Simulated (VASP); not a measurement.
**CdF2: single point with PBE**

The system is CdF2, a slab with vacuum.

```
F Cd
1.0
     3.87583    0.00000    0.00000
    -1.93791    3.35657    0.00000
     0.00000    0.00000   26.07610
F Cd
8 4
Cartesian
  0.0000 0.0000 7.4879
  0.0000 2.2377 9.0799
  1.9379 1.1189 10.6656
  0.0000 0.0000 12.2470
  0.0000 2.2377 13.8291
  1.9379 1.1189 15.4105
  0.0000 0.0000 16.9962
  0.0000 2.2377 18.5882
  1.9379 1.1189 8.2921
  0.0000 2.2377 11.4557
  0.0000 0.0000 14.6204
  1.9379 1.1189 17.7840
```

- Program: VASP 6.6.1
- Task: single point
- Functional: PBE
- Potentials or basis: VASP PAW PBE potentials, release 64 (F, Cd)
- Cutoff: 520 eV
- k mesh: 9 × 9 × 1
- Occupations: gaussian, width 0.05 eV
- Spin: no spin polarisation
- Dipole correction: yes
- Further INCAR settings: ALGO = Normal; EDIFF = 1e-07; NBANDS = 64

```json
{
  "Largest force": "0.051 eV/Å",
  "Band gap on the k mesh": "3.05 eV (least direct gap 3.34 eV)"
}
```

Forces in eV/Å, atoms in the order of the input:
```
F    0.000  0.000 -0.023
F    0.000  0.000 -0.005
F    0.000  0.000  0.006
F    0.000  0.000  0.001
F    0.000  0.000 -0.001
F    0.000  0.000 -0.006
F    0.000  0.000  0.005
F    0.000  0.000  0.023
Cd   0.000  0.000 -0.051
Cd   0.000  0.000  0.005
Cd   0.000  0.000 -0.005
Cd   0.000  0.000  0.051
```

Levels at points of the mesh, in eV from the valence-band top:
```
           k point  band 50  band 51  band 52  band 53  band 54  band 55
(0.00, 0.00, 0.00)    -0.29    -0.29    -0.29     3.05     3.58     4.60
```

It took 5 min on 1 thread of Intel(R) Xeon(R) 6975P-C (Granite Rapids), on a shared host, peak memory 0.54 GiB.
